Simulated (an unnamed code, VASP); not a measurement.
**Co in VASP and in the unnamed code**

INCAR

```
SYSTEM = Co
  PREC = Accurate
  ENCUT = 600
  EDIFF = 1E-6
  ISMEAR = -1
  SIGMA = 0.05
  LREAL = .FALSE.
  LASPH = .TRUE.
  NELM = 200
  ALGO = Normal
  ISIF = 2
  LWAVE = .FALSE.
  LCHARG = .FALSE.
  ISPIN = 2
  MAGMOM = 1.655 1.655
  LORBIT = 11
  LMAXMIX = 4
  NBANDS = 28
  GGA_COMPAT = .FALSE.
```

File KPOINTS:

```
regular mesh
0
G
  13 13 13
  0 0 0
```

File POSCAR:

```
Co
1.0
    2.7004234380      0.0000000000      0.0000000000
    0.0000000000      2.7004234380      0.0000000000
    0.0000000000      0.0000000000      2.7004234380
Co
2
Direct
    0.0000000000      0.0000000000      0.0000000000
    0.5000000000      0.5000000000      0.5000000000
```

Input for the unnamed code:

```yaml
crystal:
  lattice:
    - [2.700423438, 0.0, 0.0]
    - [0.0, 2.700423438, 0.0]
    - [0.0, 0.0, 2.700423438]
  atoms:
    - { symbol: Co, position: [0.0, 0.0, 0.0], spin: 1.655 }
    - { symbol: Co, position: [0.5, 0.5, 0.5], spin: 1.655 }
hamiltonian:
  xc: lda
  pseudopotentials:
    kind: paw
    paw:
      Co: "pseudopotentials/Co.paw"
basis:
  ecutwfc: 420
  fft_grid_basis: typed
kpoints:
  mp_grid: { grid: [13, 13, 13], shift: [0, 0, 0] }
magnetization:
  spin_polarized: true
scf:
  occupations: { method: fermi_dirac, width: 0.05 }
  lower_state_search: "off"
output:
  stress: true
  write_density: true
  write_potential: true
  elf: true
  volumetric_format: npy
```

Alike in both runs: task single point; functional LDA; k mesh 13 × 13 × 13; occupations fermi-dirac, width 0.05 eV; collinear spin.

|  | VASP | unnamed code |
| --- | --- | --- |
| version | VASP 6.6.1 | unnamed code |
| potentials or method | VASP PAW LDA potentials, release 64 (Co_sv), cutoff 600 eV | plane waves (420 eV) with PAW, scalar-relativistic |
| valence electrons in the cell | 34 | 34 |

VASP gave:

* pressure (GPa): 6.4
* net moment per atom (μB): 1.61
* size of the moment on the site where the two differ most (μB): 1.63

Task: Which values does the unnamed code return?

Result: Pressure (GPa): 10.2; net moment per atom (μB): 1.62; size of the moment on the site where the two differ most (μB): 1.65.

LDA's correlation is that of Perdew and Zunger in VASP and of Perdew and Wang (1992) in the unnamed code. Site moments also hang on the region over which each program counts them.
